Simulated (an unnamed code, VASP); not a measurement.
One calculation of Cd4SeS3, two programs

```
Cd Se S
1.0
     5.99293    0.00000    0.00000
     0.00000    5.99293    0.00000
    -2.99647   -2.99647    5.98915
Cd Se S
4 1 3
Direct
  0.37076 0.88510 0.25586
  0.88510 0.37076 0.25586
  0.11490 0.11490 0.74414
  0.62924 0.62924 0.74414
  0.50000 0.50000 0.00000
  0.25000 0.75000 0.50000
  0.75000 0.25000 0.50000
  0.00000 0.00000 0.00000
```

Alike in both runs: task single point; functional PBE; k mesh 4 × 4 × 4; occupations gaussian, width 0.1 eV; no spin polarisation.

|  | VASP | unnamed code |
| --- | --- | --- |
| version | VASP 6.6.1 | unnamed code |
| potentials or method | VASP PAW PBE potentials, release 64 (Cd, Se, S) | scalar-relativistic, plane waves, PAW |
| plane-wave cutoff (eV) | 520 | 420 |
| valence electrons in the cell | 72 | 114 |

```tsv
	VASP	unnamed code	unnamed code less VASP
gap on the k mesh at the Fermi level (eV)	0.89	0.89	-0.001
least direct gap on the mesh (eV)	0.89	0.89	-0.001
pressure (GPa)	0.3	0.0	-0.28
rms of the force components (eV/Å)	0.004	0.004	+0.0002
```

Atom by atom the forces differ by 0.000 eV/Å (rms over components). With one functional, cell and mesh, what is left measures potentials, basis and numerics. VASP's potentials hold 72 valence electrons a cell and the unnamed code's 114, so a difference there can come from the potentials and not from the codes.

Time and hardware:

|  | VASP | unnamed code |
| --- | --- | --- |
| wall time | not given | 11 s |
| run on | 1 core | 1 thread |
| processor | Intel Xeon Platinum 8488C (Sapphire Rapids) | Intel Xeon Platinum 8488C (Sapphire Rapids) |
| launch command | `mpirun -np 1 vasp_std > vasp.out` | `dft run input.yaml --threads 1 --pin off --max-ram 2560MiB --backend cpu --events-out ev --progress --plain --runs-dir out` |

Each time is that of a single run on a host shared with other jobs, which can slow it. A run may also have computed things that aren't shown. The unnamed code was a development build. These times show the scale of the cost.
